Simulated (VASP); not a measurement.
Write the native input for VASP 6.6.1 that does the following.

```yaml
Task: relaxation of cell and atoms
Functional: PBEsol
Potentials_or_basis: VASP PAW PBE potentials, release 64 (Ta_pv)
Cutoff: 500 eV
k_mesh: 11 × 11 × 5
Occupations: fermi-dirac, width 0.1 eV
Spin: no spin polarisation
Dipole_correction: no
Further_INCAR_settings: ALGO = Normal; EDIFF = 1e-07; IBRION = 2; EDIFFG = -0.01; NSW = 100; ISIF = 3
```

The structure of Ta lies in POSCAR:

```
Ta
1.0
    2.9003720000      0.0000000000      0.0000000000
   -1.4501860000      2.5117960000      0.0000000000
    0.0000000000      0.0000000000      5.1662740000
Ta
2
Direct
    0.6666666667      0.3333333333      0.7500000000
    0.3333333333      0.6666666667      0.2500000000
```

This isn't the form of Ta at room conditions, which is bcc.

The input as run:

INCAR

```
PREC = Accurate
ENCUT = 500
EDIFF = 1E-7
ISMEAR = -1
SIGMA = 0.1
LREAL = False
LASPH = True
NELM = 120
ALGO = Normal
ISIF = 3
LWAVE = False
LCHARG = False
GGA = PS
IBRION = 2
NSW = 100
EDIFFG = -0.01
GGA_COMPAT = False
NELMIN = 4
```

KPOINTS

```
Automatic mesh
0
Gamma
  11 11 5
```

Potentials or basis: VASP PAW PBE potentials, release 64 (Ta_pv).

The run is started by

```sh
$ cat potpaw_PBE.64/Ta_pv/POTCAR > POTCAR
$ mpirun -np 1 vasp_std > vasp.out
```

Results of the run:

- Relaxed volume: 18.14 Å³/atom
- Relaxed cell: a = 2.863 Å, b = 2.863 Å, c = 5.110 Å, α = 90.00°, β = 90.00°, γ = 120.00°
- Space group after relaxing (to 0.1 Å): P6_3/mmc (No. 194)
- Energy gained by relaxing: 15.3 meV/atom
- Ionic steps: 4
- Pressure after relaxing: 0.0 GPa
- Band gap on the k mesh: zero (bands 11 and 12 overlap by 1.59 eV)

Caveat: the PAW data sets were made with another functional, which shifts forces and pressure a little; spin-orbit coupling is left out, which moves the levels of the heavy elements.

Run time: 80 s on 1 thread of Intel Xeon 8481C (shared host), peak memory 0.18 GiB.
